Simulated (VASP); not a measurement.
# Cu in VASP: single point with PBE+D3(BJ)

Aim: the single point of Cu with PBE+D3(BJ).

Everything below comes from runs of VASP 6.6.1. Logs are shortened: lines on timing, memory, paths and dates and some standing lists are left out, and cuts for length are marked.

## 1. The cell of the first run

The cell holds a slab with vacuum, 10 atoms: a = 3.563 Å, b = 3.563 Å, c = 24.127 Å, α = 90.00°, β = 90.00°, γ = 90.00°.

## 2. Single point, PBE+D3(BJ)

INCAR

```
PREC = Accurate ; ENCUT = 520
EDIFF = 1E-6 ; ISMEAR = 0
SIGMA = 0.1 ; LREAL = False
LASPH = True ; NELM = 80
ALGO = Normal ; ISIF = 2
LWAVE = False ; LCHARG = False
LDIPOL = True ; IDIPOL = 3
DIPOL = 0.5 0.5 0.500 ; GGA = PE
IVDW = 12 ; NBANDS = 66
```

KPOINTS

```
regular mesh
0
Gamma
  8 8 1
```

POSCAR

```
Cu
1.0
    3.5633715692      0.0000000000      0.0000000000
    0.0000000000      3.5633715692      0.0000000000
    0.0000000000      0.0000000000     24.1267431384
Cu
10
Direct
    0.0000000000      0.5000000000      0.3523061505
    0.5000000000      0.0000000000      0.3523061505
    0.5000000000      0.5000000000      0.4261530753
    0.0000000000      0.0000000000      0.4261530753
    0.0000000000      0.5000000000      0.5004437148
    0.5000000000      0.0000000000      0.5004437148
    0.5000000000      0.5000000000      0.5747922818
    0.0000000000      0.0000000000      0.5747922818
    0.0000000000      0.5000000000      0.6476397547
    0.5000000000      0.0000000000      0.6476397547
```

Potentials or basis: VASP PAW PBE potentials, release 64 (Cu).

The run is started by

```console
> cat potpaw_PBE.64/Cu/POTCAR > POTCAR
> mpirun -np 1 vasp_std > vasp.out
```

OUTCAR:

```text
PREC = Accurate
   ENCUT = 520
   EDIFF = 1E-6
   ISMEAR = 0
   LREAL = False
   LASPH = True
   NELM = 80
   ISIF = 2
   GGA = PE
   IVDW = 12
 IVDW          = 12

 ion  position               nearest neighbor table
   1  0.000  0.500  0.352-   2 2.52   2 2.52   2 2.52   2 2.52   4 2.52   4 2.52   3 2.52   3 2.52

   2  0.500  0.000  0.352-   1 2.52   1 2.52   1 2.52   1 2.52   3 2.52   4 2.52   4 2.52   3 2.52

   3  0.500  0.500  0.426-   4 2.52   4 2.52   4 2.52   4 2.52   2 2.52   1 2.52   1 2.52   2 2.52
                             5 2.53   6 2.53   5 2.53   6 2.53
   4  0.000  0.000  0.426-   3 2.52   3 2.52   3 2.52   3 2.52   2 2.52   2 2.52   1 2.52   1 2.52
                             5 2.53   6 2.53   6 2.53   5 2.53
   5  0.000  0.500  0.500-   6 2.52   6 2.52   6 2.52   6 2.52   4 2.53   3 2.53   3 2.53   4 2.53
                             7 2.53   8 2.53   7 2.53   8 2.53
   6  0.500  0.000  0.500-   5 2.52   5 2.52   5 2.52   5 2.52   4 2.53   4 2.53   3 2.53   3 2.53
                             7 2.53   8 2.53   8 2.53   7 2.53
   7  0.500  0.500  0.575-   9 2.50  10 2.50  10 2.50   9 2.50   8 2.52   8 2.52   8 2.52   8 2.52
                             5 2.53   6 2.53   6 2.53   5 2.53
   8  0.000  0.000  0.575-   9 2.50  10 2.50   9 2.50  10 2.50   7 2.52   7 2.52   7 2.52   7 2.52
                             6 2.53   5 2.53   6 2.53   5 2.53
   9  0.000  0.500  0.648-   7 2.50   8 2.50   8 2.50   7 2.50  10 2.52  10 2.52  10 2.52  10 2.52

  10  0.500  0.000  0.648-   7 2.50   8 2.50   7 2.50   8 2.50   9 2.52   9 2.52   9 2.52   9 2.52

  LATTYP: Found a simple tetragonal cell.
 ALAT       =     3.5633715692
 C/A-ratio  =     6.7707626527

  Lattice vectors:

 A1 = (   3.5633715692,   0.0000000000,   0.0000000000)
 A2 = (   0.0000000000,   3.5633715692,   0.0000000000)
 A3 = (   0.0000000000,   0.0000000000,  24.1267431384)

Analysis of symmetry for initial positions (statically):
=====================================================================
 Subroutine PRICEL returns following result:

  LATTYP: Found a simple tetragonal cell.
 ALAT       =     2.5196842005
 C/A-ratio  =     9.5753043710

  Lattice vectors:

 A1 = (   1.7816857846,  -1.7816857846,   0.0000000000)
 A2 = (   1.7816857846,   1.7816857846,   0.0000000000)
 A3 = (   0.0000000000,   0.0000000000,  24.1267431384)

   2 primitive cells build up your supercell.

 Routine SETGRP: Setting up the symmetry group for a
 simple tetragonal supercell.

 Subroutine GETGRP returns: Found  8 space group operations
 (whereof  8 operations were pure point group operations)
 out of a pool of 16 trial point group operations.

The static configuration has the point symmetry C_4v.

Analysis of symmetry for dynamics (positions and initial velocities):
=====================================================================
 Subroutine PRICEL returns following result:

  LATTYP: Found a simple tetragonal cell.
 ALAT       =     2.5196842005
 C/A-ratio  =     9.5753043710

  Lattice vectors:

 A1 = (   1.7816857846,  -1.7816857846,   0.0000000000)
 A2 = (   1.7816857846,   1.7816857846,   0.0000000000)
 A3 = (   0.0000000000,   0.0000000000,  24.1267431384)

   2 primitive cells build up your supercell.

 Routine SETGRP: Setting up the symmetry group for a
 simple tetragonal supercell.

 Subroutine GETGRP returns: Found  8 space group operations
 (whereof  8 operations were pure point group operations)
 out of a pool of 16 trial point group operations.

The dynamic configuration has the point symmetry C_4v.

 Subroutine INISYM returns: Found  8 space group operations
 (whereof  8 operations are pure point group operations),
 and found     2 'primitive' translations

----------------------------------------------------------------------------------------

                                     Primitive cell

  volume of cell :     153.1761

  direct lattice vectors                    reciprocal lattice vectors
     1.781685785 -1.781685785  0.000000000     0.280633097 -0.280633097  0.000000000
     1.781685785  1.781685785  0.000000000     0.280633097  0.280633097  0.000000000
     0.000000000  0.000000000 24.126743138     0.000000000  0.000000000  0.041447782

  length of vectors
     2.519684200  2.519684200 24.126743138     0.396875132  0.396875132  0.041447782

  position of ions in fractional coordinates (direct lattice)
     0.500000000  0.500000000  0.352306150
     0.000000000  0.000000000  0.426153075
     0.500000000  0.500000000  0.500443715
     0.000000000  0.000000000  0.574792282
     0.500000000  0.500000000  0.647639755

  ion indices of the primitive-cell ions
   primitive index   ion index
                 1           1
                 2           3
                 3           5
                 4           7
                 5           9

----------------------------------------------------------------------------------------

 KPOINTS: regular mesh

Automatic generation of k-mesh.
 Grid dimensions read from file:
 generate k-points for:    8    8    1

 Generating k-lattice:

  Cartesian coordinates                     Fractional coordinates (reciprocal lattice)
     0.035079137  0.000000000  0.000000000     0.125000000  0.000000000  0.000000000
     0.000000000  0.035079137  0.000000000     0.000000000  0.125000000  0.000000000
     0.000000000  0.000000000  0.041447782     0.000000000  0.000000000  1.000000000

  Length of vectors
     0.035079137  0.035079137  0.041447782

  Shift w.r.t. Gamma in fractional coordinates (k-lattice)
     0.000000000  0.000000000  0.000000000

 Subroutine IBZKPT returns following result:
 ===========================================

 Found     15 irreducible k-points:

 Following reciprocal coordinates:
            Coordinates               Weight
  0.000000  0.000000  0.000000      1.000000
  0.125000  0.000000  0.000000      4.000000
  0.250000  0.000000  0.000000      4.000000
  0.375000  0.000000  0.000000      4.000000
  0.500000  0.000000  0.000000      2.000000
  0.125000  0.125000  0.000000      4.000000
  0.250000  0.125000  0.000000      8.000000
  0.375000  0.125000  0.000000      8.000000
  0.500000  0.125000  0.000000      4.000000
  0.250000  0.250000  0.000000      4.000000
  0.375000  0.250000  0.000000      8.000000
  0.500000  0.250000  0.000000      4.000000
  0.375000  0.375000  0.000000      4.000000
  0.500000  0.375000  0.000000      4.000000
  0.500000  0.500000  0.000000      1.000000
   k-points           NKPTS =     15   k-points in BZ     NKDIM =     15   number of bands    NBANDS=     66
   number of dos      NEDOS =    301   number of ions     NIONS =     10
   total plane-waves  NPLWV = 141120
   dimension x,y,z NGX =    28 NGY =   28 NGZ =  180
   dimension x,y,z NGXF=    56 NGYF=   56 NGZF=  360
   ions per type =              10
   NGX,Y,Z   is equivalent  to a cutoff of  13.06, 13.06, 12.40 a.u.
   NGXF,Y,Z  is equivalent  to a cutoff of  26.13, 26.13, 24.81 a.u.
 SYSTEM =  unknown system
   PREC   = accura    normal or accurate (medium, high low for compatibility)
   ISTART =      0    job   : 0-new  1-cont  2-samecut
   ICHARG =      2    charge: 1-file 2-atom 10-const
   ISPIN  =      1    spin polarized calculation?
   LNONCOLLINEAR =      F non collinear calculations
   LSORBIT =      F    spin-orbit coupling
   LASPH  =      T    aspherical Exc in radial PAW
   ENCUT  =  520.0 eV  38.22 Ry    6.18 a.u.   6.63  6.63 44.86*2*pi/ulx,y,z
   NELM   =     80;   NELMIN=  2; NELMDL= -5     # of ELM steps
   EDIFF  = 0.1E-05   stopping-criterion for ELM
   LREAL  =      F    real-space projection
   EDIFFG = 0.1E-04   stopping-criterion for IOM
   NSW    =      0    number of steps for IOM
   IBRION =     -1    ionic relax: 0-MD 1-quasi-New 2-CG
   NFREE  =      0    steps in history (QN), initial steepest desc. (CG)
   ISIF   =      2    stress and relaxation
   ISYM   =      2    0-nonsym 1-usesym 2-fastsym
   POTIM  = 0.5000    time-step for ionic-motion
   TEBEG  =    0.0;   TEEND  =   0.0 temperature during run
   PSTRESS=    0.0 pullay stress
   NELECT =     110.0000    total number of electrons
   NUPDOWN=      -1.0000    fix difference up-down
   EMIN   =  10.00;   EMAX   =-10.00  energy-range for DOS
   EFERMI =   0.00;   METHOD = LEGACY
   ISMEAR =     0;   SIGMA  =   0.10  broadening in eV -4-tet -1-fermi 0-gaus
   EFERMI_NEDOS =   21; number of points for ismear=-14 and -15
   IALGO  =     38    algorithm
   IMIX   =      4    mixing-type and parameters
     AMIX     =   0.40;   BMIX     =  1.00
     AMIX_MAG =   1.60;   BMIX_MAG =  1.00
  volume/ion in A,a.u.               =      30.64       206.74
  Fermi-wavevector in a.u.,A,eV,Ry     =   1.163587  2.198860 18.421391  1.353934
  Thomas-Fermi vector in A             =   2.300135
   LORBIT       =      0    0 simple, 1 ext, 2 COOP (PROOUT), +10 PAW based schemes
   GGA     = PE    functional components
   LHFCALC =     F    Hartree Fock is set to
   AEXX    =    0.0000 exact exchange contribution
   IVDW    =    12    specifies the selected vdW correction
   LEPSILON=     F    determine dielectric tensor
   LRPA    =     F    only Hartree local field effects (RPA)
 non-spin polarized calculation
 Gauss-broadening in eV      SIGMA  =   0.10
  energy-cutoff  :      520.00
  volume of cell :      306.35
 maximum number of plane-waves:      8305
 NGX is ok and might be reduce to    28

 dipolmoment           0.000000      0.000000      0.001716 electrons x Angstroem

 number of electron     109.9999880 magnetization

 dipolmoment           0.000000      0.000000     -0.000511 electrons x Angstroem

 Free energy of the ion-electron system (eV)
  ---------------------------------------------------
  ext. energy  EPLUGINS =         0.00000000
  ---------------------------------------------------
  free energy    TOTEN  =       -34.91411360 eV

  energy without entropy =      -34.89825264  energy(sigma->0) =      -34.90618312

 E-fermi :   0.2058     XC(G=0):  -5.5984

 val. band max:        0.2048488489   @ k =   0.5000   0.5000   0.0000
 cond. band min:       0.2199262015   @ k =   0.5000   0.5000   0.0000
 fundamental gap:      0.0150773525
 Fermi energy:         0.2057918919

 k-point     1 :       0.0000    0.0000    0.0000
  band No.  band energies     occupation
      1      -8.9820      2.00000
      2      -7.8019      2.00000
      3      -6.1034      2.00000
      4      -4.8362      2.00000
      5      -4.7437      2.00000
      6      -4.7075      2.00000
[... 58 lines left out ...]
     65       6.5063      0.00000
     66       6.6762      0.00000

 k-point     2 :       0.1250    0.0000    0.0000
  band No.  band energies     occupation
      1      -8.7893      2.00000
      2      -7.6191      2.00000
      3      -5.9416      2.00000
      4      -4.7049      2.00000
      5      -4.6731      2.00000
      6      -4.6411      2.00000
[... 58 lines left out ...]
     65       6.7906      0.00000
     66       6.8657      0.00000

 k-point     3 :       0.2500    0.0000    0.0000
  band No.  band energies     occupation
      1      -8.2224      2.00000
      2      -7.0856      2.00000
      3      -5.4849      2.00000
      4      -4.7254      2.00000
      5      -4.3719      2.00000
      6      -4.3394      2.00000
[... 817 lines left out ...]
     65       5.7049      0.00000
     66       5.7049      0.00000

 k-point    15 :       0.5000    0.5000    0.0000
  band No.  band energies     occupation
      1      -4.9355      2.00000
      2      -4.9355      2.00000
      3      -4.9117      2.00000
      4      -4.9117      2.00000
      5      -4.6984      2.00000
      6      -4.6984      2.00000
[... 58 lines left out ...]
     65       5.3718      0.00000
     66       5.3718      0.00000

------------------------ aborting loop because EDIFF is reached ----------------------------------------

 vacuum level on the upper side and lower side of the slab       (xc-potential included)        -0.113        -0.109

 Edisp (eV)   -4.55640

 E8    (eV) :    -2.0245

  FORCE on cell =-STRESS in cart. coord.  units (eV):
  Direction    XX          YY          ZZ          XY          YZ          ZX
  --------------------------------------------------------------------------------------
  -------------------------------------------------------------------------------------
  Total      -1.80749    -1.80749    -0.12692     0.00000     0.00000     0.00000
  in kB      -9.45291    -9.45291    -0.66378     0.00000     0.00000     0.00000
  external pressure =       -6.52 kB  Pullay stress =        0.00 kB

 VOLUME and BASIS-vectors are now :
 -----------------------------------------------------------------------------
  energy-cutoff  :      520.00
  volume of cell :      306.35
      direct lattice vectors                 reciprocal lattice vectors
     3.563371569  0.000000000  0.000000000     0.280633097  0.000000000  0.000000000
     0.000000000  3.563371569  0.000000000     0.000000000  0.280633097  0.000000000
     0.000000000  0.000000000 24.126743138     0.000000000  0.000000000  0.041447782

 POSITION                                       TOTAL-FORCE (eV/Angst)
 -----------------------------------------------------------------------------------
      0.00000      1.78169      8.50000         0.000000     -0.000000      0.080679
      1.78169      0.00000      8.50000         0.000000     -0.000000      0.080679
      1.78169      1.78169     10.28169        -0.000000      0.000000     -0.103037
      0.00000      0.00000     10.28169         0.000000      0.000000     -0.103037
      0.00000      1.78169     12.07408         0.000000      0.000000     -0.000840
      1.78169      0.00000     12.07408        -0.000000     -0.000000     -0.000840
      1.78169      1.78169     13.86787         0.000000      0.000000     -0.003642
      0.00000      0.00000     13.86787        -0.000000      0.000000     -0.003642
      0.00000      1.78169     15.62544        -0.000000     -0.000000      0.026839
      1.78169      0.00000     15.62544        -0.000000      0.000000      0.026839
 -----------------------------------------------------------------------------------
    total drift:                                0.000000      0.000000     -0.002297

  FREE ENERGIE OF THE ION-ELECTRON SYSTEM (eV)
  ---------------------------------------------------
  free  energy   TOTEN  =       -39.4705093430 eV

  energy  without entropy=      -39.4546483802  energy(sigma->0) =      -39.46257886

 vacuum level on the upper side and lower side of the slab         4.575         4.579
```

Run time: 7.9 min. Hardware: 1 thread of Intel Xeon 6975P-C (Granite Rapids), shared host; peak memory 0.47 GiB.

Results:

```
Free energy                : -39.4705 eV
Largest force              : 0.103 eV/Å
Band gap on the k mesh     : zero (bands 55 and 56 overlap by 1.13 eV)
Dispersion energy per atom : -0.456 eV
```

Forces on the atoms (eV/Å):
```
Cu   0.000  0.000  0.081
Cu   0.000  0.000  0.081
Cu   0.000  0.000 -0.103
Cu   0.000  0.000 -0.103
Cu   0.000  0.000 -0.001
Cu   0.000  0.000 -0.001
Cu   0.000  0.000 -0.004
Cu   0.000  0.000 -0.004
Cu   0.000  0.000  0.027
Cu   0.000  0.000  0.027
```
